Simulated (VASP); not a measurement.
**H20CO12: single point with r2SCAN+D3(BJ)**

H20CO12:

```
O H C
1.0
     7.15309    0.00000    0.00000
     0.00000    7.15309    0.00000
     0.00000    0.00000    7.15309
O H C
12 20 1
Cartesian
  4.5848 5.9571 5.3136
  4.5882 2.9962 2.5453
  2.3637 4.8171 2.5488
  2.6378 4.5103 6.6712
  1.8203 6.9883 4.0865
  3.2376 2.2458 4.9805
  5.6785 6.9744 1.5084
  0.2359 1.9564 1.5381
  3.4391 1.3733 7.7194
  6.1921 0.6792 4.0702
  6.7631 4.6524 7.0377
  7.1306 4.0354 4.8148
  5.0622 6.7922 5.0750
  4.0882 5.8147 4.4894
  4.0549 3.7885 2.4655
  4.1490 2.4399 1.8046
  2.0970 5.6800 2.9065
  1.8299 4.2057 3.0349
  3.2173 5.2374 6.3866
  2.5115 4.6192 7.6563
  2.2949 7.7700 4.3224
  0.8995 7.2803 4.0177
  3.0287 3.0671 5.4839
  3.8270 2.5142 4.2715
  6.3462 7.6324 1.3670
  5.9650 6.0892 1.2358
  -0.2475 2.7611 1.3319
  1.1390 1.9976 1.1003
  3.5388 1.5880 6.7553
  4.0714 0.6863 7.9215
  6.1148 1.6198 3.9521
  5.9305 0.3188 3.2136
  6.9793 4.3447 5.9389
```

| Quantity | Value |
| --- | --- |
| Program | VASP 6.6.1 |
| Task | single point |
| Functional | r2SCAN |
| Dispersion | D3(BJ) |
| Potentials or basis | VASP PAW PBE potentials, release 64 (O, H, C) |
| Cutoff | 580 eV |
| k mesh | 1 × 1 × 1 |
| Occupations | fermi-dirac, width 0.05 eV |
| Spin | no spin polarisation |

```json
{
 "Pressure": "-0.9 GPa",
 "Largest force": "2.079 eV/Å",
 "Band gap on the k mesh": "5.38 eV",
 "Dispersion energy per atom": "-0.017 eV"
}
```

Forces in eV/Å, atoms in the order of the input:
```
O    0.034  0.549 -0.646
O   -0.412 -1.368 -1.205
O    0.616  0.207 -0.889
O   -0.305 -0.095  1.201
O   -0.639 -1.209 -0.507
O   -0.479  0.178  0.942
O   -1.603 -1.225  0.503
O    1.540 -0.346 -0.612
O   -0.561  0.974 -0.715
O    0.198 -0.560  0.756
O    0.026  0.016  0.777
O    0.098  0.114  0.938
H    0.011 -0.376  0.352
H   -0.108 -0.213  0.259
H   -0.336  0.848  0.242
H    0.737  0.499  0.970
H    0.136  0.637  0.329
H   -0.603 -0.870  0.531
H    0.134  0.083 -0.024
H    0.183 -0.107 -1.173
H    0.842  1.238  0.436
H   -0.363  0.095  0.088
H   -0.070 -0.212 -0.077
H    0.463  0.147 -0.769
H    1.443  0.890 -0.548
H    0.182  0.471 -0.127
H   -0.014  0.292 -0.065
H   -1.434 -0.036  0.673
H   -0.029 -0.254  0.688
H    0.607 -0.794  0.091
H   -0.024  0.917 -0.083
H   -0.188 -0.356 -0.617
C   -0.086 -0.136 -1.718
```

Stress tensor (GPa, compression positive):
```
-0.86  0.26 -0.05
 0.26  0.38 -0.58
-0.05 -0.58 -2.28
```

Levels at points of the mesh, in eV from the valence-band top:
```tsv
k point	band 46	band 47	band 48	band 49	band 50	band 51
(0.00, 0.00, 0.00)	-0.23	-0.16	0.00	5.38	7.10	7.16
```

Run time: 3.5 min on 1 thread of Intel Xeon 8481C (shared host), peak memory 0.47 GiB.

Caveat: the k points lie up to 0.88 Å⁻¹ apart; the PAW data sets were made with another functional, which shifts forces and pressure a little.
